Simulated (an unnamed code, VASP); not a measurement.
Al3Tl2In2Ga5N12 in VASP and in the unnamed code

```
CELL_PARAMETERS angstrom
-4.69721 -4.72790 0.00351
-0.00313 4.72752 4.69644
-4.68596 4.72022 -4.68595
ATOMIC_POSITIONS crystal
N 0.36027 0.18889 0.91443
N 0.82288 0.17729 0.92639
N 0.65792 0.35883 0.56381
N 0.19321 0.33357 0.56527
N 0.50768 0.49519 0.23940
N 0.97869 0.47053 0.24805
N 0.33759 0.66378 0.94731
N 0.81033 0.63992 0.90652
N 0.67404 0.80628 0.56916
N 0.15091 0.84128 0.61940
N 0.53096 0.02213 0.25169
N 0.98751 0.01289 0.25364
Al 0.66573 0.33743 0.32853
Al 0.50352 0.49909 0.00352
Al 0.82630 0.66003 0.66770
Ga 0.50384 0.00713 0.00765
Ga 0.34379 0.17723 0.66767
Ga 0.17341 0.33598 0.32429
Ga 0.99300 0.49763 0.00475
Ga 0.66603 0.82757 0.32763
In 0.00136 0.99661 0.99186
In 0.33826 0.66612 0.68035
Tl 0.83253 0.16939 0.65308
Tl 0.16725 0.83239 0.34432
```

Alike in both runs: functional PBE; k mesh 3 × 3 × 2; occupations gaussian, width 0.1 eV; no spin polarisation.

The unnamed code relaxed the structure, and its values are those at the end. VASP's run is a single point on that final structure, the one shown.

|  | VASP | unnamed code |
| --- | --- | --- |
| version | VASP 6.6.1 | unnamed code |
| potentials or method | VASP PAW PBE potentials, release 64 (N, Al, Ga_d, In_d, Tl_d) | scalar-relativistic, plane waves, PAW |
| plane-wave cutoff (eV) | 520 | 420 |
| valence electrons in the cell | 186 | 186 |

VASP gave:

| Property | Result |
| --- | --- |
| gap on the k mesh at the Fermi level (eV) | 0.60 |
| least direct gap on the mesh (eV) | 0.60 |
| pressure (GPa) | 0.0 |
| rms of the force components (eV/Å) | 0.014 |

Task: Which values does the unnamed code return?

Result: gap on the k mesh at the Fermi level (eV): 0.61; least direct gap on the mesh (eV): 0.61; pressure (GPa): 0.0; rms of the force components (eV/Å): 0.008.

Neither program's run includes spin-orbit coupling.

Time and hardware:

- unnamed code: 47 s of wall time on 4 threads of an Arm Neoverse V1, started by `dft run input.yaml --threads 4 --pin off --max-ram 9216MiB --backend cpu --events-out ev --progress --plain --runs-dir out`.

Each time is that of a single run on a host shared with other jobs, which can slow it. The unnamed code's time covers its whole relaxation, of 3 steps. The unnamed code was a development build.
